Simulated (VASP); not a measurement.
A run of VASP 6.6.1:

The input INCAR:

```
SYSTEM = SiC
PREC = Accurate ; ENCUT = 600
EDIFF = 1E-7 ; ISMEAR = 0
SIGMA = 0.02 ; LREAL = .FALSE.
LASPH = .TRUE. ; NELM = 120
ALGO = Normal ; ISIF = 3
LWAVE = .FALSE. ; LCHARG = .FALSE.
IBRION = 2 ; NSW = 100
EDIFFG = -0.002 ; GGA_COMPAT = .FALSE.
NELMIN = 4
```

File KPOINTS:

```
regular mesh
0
G
  12 12 6
  0 0 0
```

Contents of POSCAR:

```
SiC
1.0
    3.0800000000      0.0000000000      0.0000000000
   -1.5400000000      2.6673582000      0.0000000000
    0.0000000000      0.0000000000      5.0500000000
Si C
2 2
Direct
    0.3333333000      0.6666667000      0.0000000000
    0.6666667000      0.3333333000      0.5000000000
    0.3333333000      0.6666667000      0.3770000000
    0.6666667000      0.3333333000      0.8770000000
```

Potentials or basis: VASP PAW LDA potentials, release 64 (Si, C).

Launch:

```console
$ cat potpaw_LDA.64/Si/POTCAR potpaw_LDA.64/C/POTCAR > POTCAR
$ mpirun -np 1 vasp_std > vasp.out
```

Hardware: 1 thread of Intel Xeon 8481C (shared host).

Task: Estimate the wall time of this run.

Result: Wall time 3.8 min on 1 thread of Intel Xeon 8481C, on a shared host, peak memory 0.18 GiB. Counts: scf iterations 50, k points 76, ion steps 8.
